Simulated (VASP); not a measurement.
# Os (P6_3/mmc) in VASP: single point with PBEsol

Aim: the single point of Os with PBEsol.

All numbers are computed with VASP 6.6.1; they aren't measurements. Logs are shortened: lines on timing, memory, paths and dates and some standing lists are left out, and cuts for length are marked.

## 1. The cell of the first run

The structure is hexagonal, space group P6_3/mmc (No. 194). Conventional cell: a = 2.727 Å, b = 2.727 Å, c = 4.314 Å, α = 90.00°, β = 90.00°, γ = 120.00°. Os (site symmetry -6m2) has 12 Os at 2.67 to 2.73 Å within 3.5 Å.

## 2. Single point, PBEsol

Contents of POSCAR:

```
Os
1.0
    2.7267154373      0.0000000000      0.0000000000
   -1.3633577186      2.3614048376      0.0000000000
    0.0000000000      0.0000000000      4.3140908424
Os
2
Direct
    0.3333333333      0.6666666667      0.7500000000
    0.6666666667      0.3333333333      0.2500000000
```

Contents of INCAR.step1:

```
PREC     = Accurate       # precision mode
ENCUT    = 520            # plane-wave cutoff, eV
EDIFF    = 1E-6           # SCF threshold, eV
ISMEAR   = 0              # smearing method
SIGMA    = 0.05           # smearing width, eV
LREAL    = F              # projectors in reciprocal space
LASPH    = T              # aspherical terms in the spheres
NELM     = 60             # most SCF steps
ALGO     = Normal         # electronic algorithm
ISIF     = 2              # what is computed and relaxed
LWAVE    = F              # write WAVECAR
LCHARG   = T              # write CHGCAR
LMAXMIX  = 4              # l up to which the mixer works
GGA      = PS             # functional
NBANDS   = 15             # bands
```

Contents of KPOINTS.step1:

```
regular mesh
0
Gamma
  18 18 10
```

Contents of INCAR.step2:

```
PREC     = Accurate       # precision mode
ENCUT    = 520            # plane-wave cutoff, eV
EDIFF    = 1E-6           # SCF threshold, eV
ISMEAR   = -5             # smearing method
SIGMA    = 0.05           # smearing width, eV
LREAL    = F              # projectors in reciprocal space
LASPH    = T              # aspherical terms in the spheres
NELM     = 60             # most SCF steps
ALGO     = Normal         # electronic algorithm
ISIF     = 2              # what is computed and relaxed
LWAVE    = F              # write WAVECAR
LCHARG   = F              # write CHGCAR
LMAXMIX  = 4              # l up to which the mixer works
GGA      = PS             # functional
LORBIT   = 10             # projections on sites
NEDOS    = 1001           # points of the DOS
ICHARG   = 11             # starting density
```

Contents of KPOINTS.step2:

```
regular mesh
0
Gamma
  27 27 15
```

Potentials or basis: VASP PAW PBE potentials, release 64 (Os).

The run is started by

```bash
$ cat potpaw_PBE.64/Os/POTCAR > POTCAR
$ cp INCAR.step1 INCAR
$ cp KPOINTS.step1 KPOINTS
$ mpirun -np 1 vasp_std > vasp.out
$ cp INCAR.step2 INCAR
$ cp KPOINTS.step2 KPOINTS
$ mpirun -np 1 vasp_std > vasp.out
```

OUTCAR:

```text
PREC = Accurate
   ENCUT = 520
   EDIFF = 1E-6
   ISMEAR = -5
   LREAL = F
   LASPH = T
   NELM = 60
   ISIF = 2
   GGA = PS
   LORBIT = 10
   ICHARG = 11

 ion  position               nearest neighbor table
   1  0.333  0.667  0.750-   2 2.67   2 2.67   2 2.67   2 2.67   2 2.67   2 2.67
   2  0.667  0.333  0.250-   1 2.67   1 2.67   1 2.67   1 2.67   1 2.67   1 2.67

  LATTYP: Found a hexagonal cell.
 ALAT       =     2.7267154373
 C/A-ratio  =     1.5821566062

  Lattice vectors:

 A1 = (   2.7267154373,   0.0000000000,   0.0000000000)
 A2 = (  -1.3633577186,   2.3614048376,   0.0000000000)
 A3 = (   0.0000000000,   0.0000000000,   4.3140908424)

Analysis of symmetry for initial positions (statically):
=====================================================================
 Subroutine PRICEL returns:
 Original cell was already a primitive cell.

 Routine SETGRP: Setting up the symmetry group for a
 hexagonal supercell.

 Subroutine GETGRP returns: Found 24 space group operations
 (whereof 12 operations were pure point group operations)
 out of a pool of 24 trial point group operations.

The static configuration has the point symmetry D_3d.
 The point group associated with its full space group is D_6h.

Analysis of symmetry for dynamics (positions and initial velocities):
=====================================================================
 Subroutine PRICEL returns:
 Original cell was already a primitive cell.

 Routine SETGRP: Setting up the symmetry group for a
 hexagonal supercell.

 Subroutine GETGRP returns: Found 24 space group operations
 (whereof 12 operations were pure point group operations)
 out of a pool of 24 trial point group operations.

The dynamic configuration has the point symmetry D_3d.
 The point group associated with its full space group is D_6h.

 Subroutine INISYM returns: Found 24 space group operations
 (whereof 12 operations are pure point group operations),
 and found     1 'primitive' translations

----------------------------------------------------------------------------------------

                                     Primitive cell

  volume of cell :      27.7779

  direct lattice vectors                    reciprocal lattice vectors
     2.726715437  0.000000000  0.000000000     0.366741607  0.211738365  0.000000000
    -1.363357719  2.361404838  0.000000000     0.000000000  0.423476730  0.000000000
     0.000000000  0.000000000  4.314090842     0.000000000  0.000000000  0.231798550

  length of vectors
     2.726715437  2.726715437  4.314090842     0.423476730  0.423476730  0.231798550

  position of ions in fractional coordinates (direct lattice)
     0.333333333  0.666666667  0.750000000
     0.666666667  0.333333333  0.250000000

  ion indices of the primitive-cell ions
   primitive index   ion index
                 1           1
                 2           2

----------------------------------------------------------------------------------------

 KPOINTS: regular mesh

Automatic generation of k-mesh.
 Grid dimensions read from file:
 generate k-points for:   27   27   15

 Generating k-lattice:

  Cartesian coordinates                     Fractional coordinates (reciprocal lattice)
     0.013583022  0.007842162  0.000000000     0.037037037 -0.000000000  0.000000000
     0.000000000  0.015684323  0.000000000     0.000000000  0.037037037  0.000000000
     0.000000000  0.000000000  0.015453237     0.000000000  0.000000000  0.066666667

  Length of vectors
     0.015684323  0.015684323  0.015453237

  Shift w.r.t. Gamma in fractional coordinates (k-lattice)
     0.000000000  0.000000000  0.000000000

 TETIRR: Found  10722 inequivalent tetrahedra from    65610

 Subroutine IBZKPT returns following result:
 ===========================================

 Found    600 irreducible k-points:

 Following reciprocal coordinates:
            Coordinates               Weight
  0.000000  0.000000  0.000000      1.000000
  0.037037 -0.000000  0.000000      6.000000
  0.074074 -0.000000  0.000000      6.000000
  0.111111  0.000000  0.000000      6.000000
  0.148148  0.000000  0.000000      6.000000
  0.185185  0.000000  0.000000      6.000000
[... 16 lines left out ...]
  0.333333  0.037037  0.000000     12.000000
  0.370370  0.037037  0.000000     12.000000
 [... further k-points ...]
   k-points           NKPTS =    600   k-points in BZ     NKDIM =    600   number of bands    NBANDS=     12
   number of dos      NEDOS =   1001   number of ions     NIONS =      2
   total plane-waves  NPLWV =  12800
   dimension x,y,z NGX =    20 NGY =   20 NGZ =   32
   dimension x,y,z NGXF=    40 NGYF=   40 NGZF=   64
   ions per type =               2
   NGX,Y,Z   is equivalent  to a cutoff of  12.19, 12.19, 12.33 a.u.
   NGXF,Y,Z  is equivalent  to a cutoff of  24.39, 24.39, 24.66 a.u.
 SYSTEM =  unknown system
   PREC   = accura    normal or accurate (medium, high low for compatibility)
   ISTART =      0    job   : 0-new  1-cont  2-samecut
   ICHARG =     11    charge: 1-file 2-atom 10-const
   ISPIN  =      1    spin polarized calculation?
   LNONCOLLINEAR =      F non collinear calculations
   LSORBIT =      F    spin-orbit coupling
   LASPH  =      T    aspherical Exc in radial PAW
   ENCUT  =  520.0 eV  38.22 Ry    6.18 a.u.   5.07  5.07  8.02*2*pi/ulx,y,z
   NELM   =     60;   NELMIN=  2; NELMDL=  0     # of ELM steps
   EDIFF  = 0.1E-05   stopping-criterion for ELM
   LREAL  =      F    real-space projection
   EDIFFG = 0.1E-04   stopping-criterion for IOM
   NSW    =      0    number of steps for IOM
   IBRION =     -1    ionic relax: 0-MD 1-quasi-New 2-CG
   NFREE  =      0    steps in history (QN), initial steepest desc. (CG)
   ISIF   =      2    stress and relaxation
   ISYM   =      2    0-nonsym 1-usesym 2-fastsym
   POTIM  = 0.5000    time-step for ionic-motion
   TEBEG  =    0.0;   TEEND  =   0.0 temperature during run
   PSTRESS=    0.0 pullay stress
   NELECT =      16.0000    total number of electrons
   NUPDOWN=      -1.0000    fix difference up-down
   EMIN   =  10.00;   EMAX   =-10.00  energy-range for DOS
   EFERMI =   0.00;   METHOD = LEGACY
   ISMEAR =    -5;   SIGMA  =   0.05  broadening in eV -4-tet -1-fermi 0-gaus
   EFERMI_NEDOS =   21; number of points for ismear=-14 and -15
   IALGO  =     38    algorithm
   IMIX   =      4    mixing-type and parameters
     AMIX     =   0.40;   BMIX     =  1.00
     AMIX_MAG =   1.60;   BMIX_MAG =  1.00
  volume/ion in A,a.u.               =      13.89        93.73
  Fermi-wavevector in a.u.,A,eV,Ry     =   1.362119  2.574031 25.243808  1.855368
  Thomas-Fermi vector in A             =   2.488636
   LORBIT       =     10    0 simple, 1 ext, 2 COOP (PROOUT), +10 PAW based schemes
   GGA     = PS    functional components
   LHFCALC =     F    Hartree Fock is set to
   AEXX    =    0.0000 exact exchange contribution
   IVDW    =     0    specifies the selected vdW correction
   LEPSILON=     F    determine dielectric tensor
   LRPA    =     F    only Hartree local field effects (RPA)
 non-spin polarized calculation
 Fermi weights with tetrahedron method with Bloechl corrections
  energy-cutoff  :      520.00
  volume of cell :       27.78
 maximum number of plane-waves:       766

 number of electron      15.9999998 magnetization

 Free energy of the ion-electron system (eV)
  ---------------------------------------------------
  ext. energy  EPLUGINS =         0.00000000
  ---------------------------------------------------
  free energy    TOTEN  =       -24.48611490 eV

  energy without entropy =      -24.48611490  energy(sigma->0) =      -24.48611490

 E-fermi :   9.4408     XC(G=0): -14.1947

 val. band max:        9.4849892560   @ k =   0.4444   0.0370   0.3333
 cond. band min:       9.4182652260   @ k =   0.2222   0.0370   0.2667
 fundamental gap:     -0.0667240299
 Fermi energy:         9.4408397960

 k-point     1 :       0.0000    0.0000    0.0000
  band No.  band energies     occupation
      1      -1.6447      2.00000
      2       1.5201      2.00000
      3       6.3149      2.00000
      4       6.3149      2.00000
      5       6.5571      2.00000
      6       7.1667      2.00000
      7       7.1667      2.00000
      8       7.8476      2.00000
      9       7.8476      2.00000
     10       9.3956      2.00000
     11      11.1276      0.00000
     12      11.1276      0.00000

 k-point     2 :       0.0370   -0.0000    0.0000
  band No.  band energies     occupation
      1      -1.5882      2.00000
      2       1.5710      2.00000
      3       6.1496      2.00000
      4       6.3647      2.00000
      5       6.7064      2.00000
      6       7.1306      2.00000
      7       7.2133      2.00000
      8       7.7834      2.00000
      9       7.8059      2.00000
     10       9.0704      2.00000
     11      11.1569      0.00000
     12      11.5306      0.00000

 k-point     3 :       0.0741   -0.0000    0.0000
  band No.  band energies     occupation
      1      -1.4205      2.00000
      2       1.7198      2.00000
      3       5.8832      2.00000
      4       6.5135      2.00000
      5       6.9175      2.00000
      6       7.0451      2.00000
      7       7.3522      2.00000
      8       7.5465      2.00000
      9       7.6879      2.00000
     10       8.5404      2.00000
     11      11.2383      0.00000
     12      12.3406      0.00000
[... 286 lines left out ...]
 k-point    23 :       0.3333    0.0370    0.0000
  band No.  band energies     occupation
      1       1.7790      2.00000
      2       2.5802      2.00000
      3       3.5497      2.00000
      4       5.4680      2.00000
      5       6.0990      2.00000
      6       6.8399      2.00000
      7       7.0488      2.00000
      8      10.1419      0.00000
      9      10.1913      0.00000
     10      10.9171      0.00000
     11      12.0407      0.00000
     12      17.8817      0.00000

 k-point    24 :       0.3704    0.0370    0.0000
  band No.  band energies     occupation
      1       2.0220      2.00000
      2       2.4382      2.00000
      3       3.2546      2.00000
      4       5.7676      2.00000
      5       5.9762      2.00000
      6       6.9362      2.00000
      7       7.1237      2.00000
      8      10.7053      0.00000
      9      10.8433      0.00000
     10      11.6170      0.00000
     11      12.0879      0.00000
     12      18.0100      0.00000

 [... further k-points ...]

------------------------ aborting loop because EDIFF is reached ----------------------------------------

  FORCE on cell =-STRESS in cart. coord.  units (eV):
  Direction    XX          YY          ZZ          XY          YZ          ZX
  --------------------------------------------------------------------------------------
  -------------------------------------------------------------------------------------
  Total        0.1298300      0.1298300     -0.1238119      0.0000000     -0.0000000      0.0000000
  in kB        7.4883500      7.4883500     -7.1412392      0.0000000     -0.0000000      0.0000000
  external PRESSURE =       2.6118203 kB  Pullay stress =       0.0000000 kB

 VOLUME and BASIS-vectors are now :
 -----------------------------------------------------------------------------
  energy-cutoff  :      520.00
  volume of cell :       27.78
      direct lattice vectors                 reciprocal lattice vectors
     2.726715437  0.000000000  0.000000000     0.366741607  0.211738365  0.000000000
    -1.363357719  2.361404838  0.000000000     0.000000000  0.423476730  0.000000000
     0.000000000  0.000000000  4.314090842     0.000000000  0.000000000  0.231798550

 POSITION                                       TOTAL-FORCE (eV/Angst)
 -----------------------------------------------------------------------------------
     -0.00000      1.57427      3.23557         0.000000      0.000000      0.000000
      1.36336      0.78713      1.07852        -0.000000      0.000000      0.000000
 -----------------------------------------------------------------------------------
    total drift:                               -0.000000      0.000000     -0.000000

  FREE ENERGIE OF THE ION-ELECTRON SYSTEM (eV)
  ---------------------------------------------------
  free  energy   TOTEN  =       -24.4861148980 eV

  energy  without entropy=      -24.4861148980  energy(sigma->0) =      -24.48611490

 total charge

# of ion       s       p       d       tot
------------------------------------------
    1        0.666   0.802   6.040   7.507
    2        0.666   0.802   6.040   7.507
--------------------------------------------------
tot          1.331   1.603  12.080  15.015
```

Run time: 2.2 min. Hardware: 1 thread of Intel Xeon 8481C, shared host; peak memory 0.31 GiB.

What came out:

```
Valence electrons inside the program's atomic spheres : Os 7.51
```

Caveat: the PAW data sets were made with another functional, which shifts forces and pressure a little; spin-orbit coupling is left out, which moves the levels of the heavy elements.
